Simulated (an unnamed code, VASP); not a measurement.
Si7Ge in VASP and in the unnamed code

INCAR

```
ALGO     = Normal         # electronic algorithm
EDIFF    = 1E-7           # SCF threshold, eV
ENCUT    = 520            # plane-wave cutoff, eV
GGA      = PS             # functional
ISIF     = 2              # what is computed and relaxed
ISMEAR   = 0              # smearing method
LASPH    = True           # aspherical terms in the spheres
LCHARG   = True           # write CHGCAR
LELF     = True           # ELF
LREAL    = False          # projectors in reciprocal space
LVHAR    = True         
LWAVE    = False          # write WAVECAR
NBANDS   = 31             # bands
NELM     = 100            # most SCF steps
PREC     = Accurate       # precision mode
SIGMA    = 0.03           # smearing width, eV
```

Contents of KPOINTS:

```
k-points
0
Gamma
  6 6 6
```

Contents of POSCAR:

```
Si7Ge
1.0
    5.9728379705      0.2313618810      0.1151712021
    0.2313618810      5.5082435162     -0.0546013893
    0.1151712021     -0.0546013893      5.5296575660
Si Ge
7 1
Direct
    0.2731954006      0.2963181680      0.2438155390
   -0.0234510288      0.4875572429      0.4462872320
    0.4888480776      0.4721469746      0.0182460717
    0.4852796404      0.0017125688      0.5059822171
    0.7531063245      0.2556329509      0.7185952733
    0.7074386680      0.7429095044      0.2481351225
    0.2919957351      0.7746549380      0.7913797694
    0.0235871826     -0.0309323476      0.0275587751
```

Input for the unnamed code:

```yaml
crystal:
  lattice:
    - [5.9728379705, 0.231361881, 0.1151712021]
    - [0.231361881, 5.5082435162, -0.0546013893]
    - [0.1151712021, -0.0546013893, 5.529657566]
  atoms:
    - { symbol: Si, position: [0.2731954006, 0.296318168, 0.243815539] }
    - { symbol: Si, position: [-0.0234510288, 0.4875572429, 0.446287232] }
    - { symbol: Si, position: [0.4888480776, 0.4721469746, 0.0182460717] }
    - { symbol: Si, position: [0.4852796404, 0.0017125688, 0.5059822171] }
    - { symbol: Si, position: [0.7531063245, 0.2556329509, 0.7185952733] }
    - { symbol: Si, position: [0.707438668, 0.7429095044, 0.2481351225] }
    - { symbol: Si, position: [0.2919957351, 0.774654938, 0.7913797694] }
    - { symbol: Ge, position: [0.0235871826, -0.0309323476, 0.0275587751] }
basis:
  ecutwfc: 420
kpoints:
  mp_grid: { grid: [6, 6, 6] }
hamiltonian:
  xc: pbesol
scf:
  occupations: { method: gaussian, width: 0.03 }
output:
  forces: true
  stress: true
  eigenvalues: true
```

Change from the starting cell: all atoms moved at random (sigma 0.15 Å a component), cell strained at random (sigma 0.05).

Alike in both runs: task single point; functional PBEsol; k mesh 6 × 6 × 6; occupations gaussian, width 0.03 eV; no spin polarisation.

|  | VASP | unnamed code |
| --- | --- | --- |
| version | VASP 6.6.1 | unnamed code |
| potentials or method | VASP PAW PBE potentials, release 64 (Si, Ge_d) | scalar-relativistic, plane waves, PAW |
| plane-wave cutoff (eV) | 520 | 420 |
| valence electrons in the cell | 42 | 42 |

```csv
,VASP,unnamed code,unnamed code less VASP
gap on the k mesh at the Fermi level (eV),none,none,-
pressure (GPa),-3.1,-3.2,-0.05
"traceless stress, the component that is largest in VASP (GPa)",-6.41,-6.40,+0.012
rms of the force components (eV/Å),1.809,1.808,-0.0012
```

VASP's potentials were made for PBE, not for PBEsol. Atom by atom the forces differ by 0.005 eV/Å (rms over components). A gap of «none» marks a metal or a gap that the smearing closes.

Cost of the runs:

|  | VASP | unnamed code |
| --- | --- | --- |
| wall time | not given | 29 s |
| run on | 1 core | 2 threads |
| processor | Intel Xeon Platinum 8259CL (Skylake/Cascade Lake) | Arm Neoverse V2 |
| launch command | `mpirun -np 1 vasp_std > vasp.out` | `dft run input.yaml --threads 2 --pin off --max-ram 5120MiB --backend cpu --events-out ev --progress --plain --runs-dir out` |

Each run was timed once on a host shared with other jobs, which can slow it. A run may also have computed things that aren't shown. The unnamed code was a development build.
